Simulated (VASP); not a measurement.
Input of a VASP 6.6.1 run:

File INCAR:

```
SYSTEM = Cr
PREC = Accurate
ENCUT = 520
EDIFF = 1E-6
ISMEAR = 0
SIGMA = 0.1
LREAL = .FALSE.
LASPH = .TRUE.
NELM = 80
ALGO = Fast
ISIF = 2
LWAVE = .FALSE.
LCHARG = .TRUE.
GGA = PE
LELF = .TRUE.
LVHAR = .TRUE.
NBANDS = 19
```

KPOINTS

```
regular mesh
0
G
  18 18 18
  0 0 0
```

File POSCAR:

```
Cr
1.0
    2.9617432169      0.0000000000      0.0000000000
    0.0000000000      2.8236901422      0.0000000000
    0.0000000000      0.0000000000      2.8236901422
Cr
2
Direct
    0.0000000000      0.0000000000      0.0000000000
    0.5000000000      0.5000000000      0.5000000000
```

Potentials or basis: VASP PAW PBE potentials, release 64 (Cr_pv).

Launch:

```sh
$ cat potpaw_PBE.64/Cr_pv/POTCAR > POTCAR
$ mpirun -np 1 vasp_std > vasp.out
```

Task: What does it give for the band gap on the k mesh?

Result: Zero (band 12 reaches 12.02 eV, above the bottom of band 13 at 10.19 eV).

Task: Predict the pressure.

Result: -5.5 GPa.

Stress tensor (GPa, compression positive):
```
-15.52   0.00   0.00
  0.00  -0.51   0.00
  0.00   0.00  -0.51
```

Caveat: the cell differs from its parent crystal (uniaxial strain along a: +4.0 %, then relaxed in part); the run has no spin polarisation. Spin polarisation is off, so any magnetic state and its effect on volume and gap are missing.

Timing: the PBE single point behind this (2 atoms in its input) needed 74 s on one MPI rank of Intel Xeon 6975P-C (Granite Rapids). The host was shared with other jobs, which can slow a run.
